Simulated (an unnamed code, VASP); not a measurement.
Two plane-wave programs on BN

Contents of INCAR:

```
SYSTEM = BN
  PREC = Accurate
  ENCUT = 520
  EDIFF = 1E-7
  ISMEAR = 0
  SIGMA = 0.05
  LREAL = .FALSE.
  LASPH = .TRUE.
  NELM = 80
  ALGO = Normal
  ISIF = 2
  LWAVE = .FALSE.
  LCHARG = .FALSE.
  NBANDS = 16
```

KPOINTS

```
Automatic mesh
0
G
  12 12 4
  0 0 0
```

POSCAR

```
BN
1.0
    2.3868090766      0.0000000000      0.0000000000
   -1.1934045383      2.0670372943      0.0000000000
    0.0000000000      0.0000000000      6.3823274707
B N
2 2
Direct
    0.3333333333      0.6666666667      0.2500000000
    0.6666666667      0.3333333333      0.7500000000
    0.3333333333      0.6666666667      0.7500000000
    0.6666666667      0.3333333333      0.2500000000
```

Input for the unnamed code:

```yaml
crystal:
  lattice:
    - [2.3868090766, 0.0, 0.0]
    - [-1.1934045383, 2.0670372943, 0.0]
    - [0.0, 0.0, 6.3823274707]
  atoms:
    - { symbol: B, position: [0.3333333333, 0.6666666667, 0.25] }
    - { symbol: B, position: [0.6666666667, 0.3333333333, 0.75] }
    - { symbol: "N", position: [0.3333333333, 0.6666666667, 0.75] }
    - { symbol: "N", position: [0.6666666667, 0.3333333333, 0.25] }
basis:
  ecutwfc: 520.0
kpoints:
  mp_grid: { grid: [12, 12, 4] }
hamiltonian:
  xc: lda
  pseudopotentials: { kind: paw, paw: { folder: soft_1 } }
scf:
  occupations: { method: gaussian, width: 0.05 }
output:
  forces: true
  stress: true
  eigenvalues: true
```

Alike in both runs: task single point; functional LDA; k mesh 12 × 12 × 4; occupations gaussian, width 0.05 eV; no spin polarisation.

|  | VASP | unnamed code |
| --- | --- | --- |
| version | VASP 6.6.1 | unnamed code |
| potentials or method | VASP PAW LDA potentials, release 64 (B, N), cutoff 520 eV | scalar-relativistic, plane waves, PAW |
| valence electrons in the cell | 16 | 16 |

VASP gave:

```
gap on the k mesh at the Fermi level (eV) : 4.21
least direct gap on the mesh (eV)         : 4.72
```

Question: Which values does the unnamed code return?

Answer: gap on the k mesh at the Fermi level (eV): 4.23; least direct gap on the mesh (eV): 4.73.

LDA's correlation is that of Perdew and Zunger in VASP and of Perdew and Wang (1992) in the unnamed code.

Cost of the runs:

- unnamed code: 1.2 s of wall time on 1 thread of an Intel Xeon 6975P-C (Granite Rapids), started by `dft run input.yaml --threads 1 --pin off --max-ram 2048MiB --backend cpu --events-out ev --progress --plain --runs-dir out`.

Each time is that of a single run on a host shared with other jobs, which can slow it. A time includes anything else that the run computed. The unnamed code was a development build.
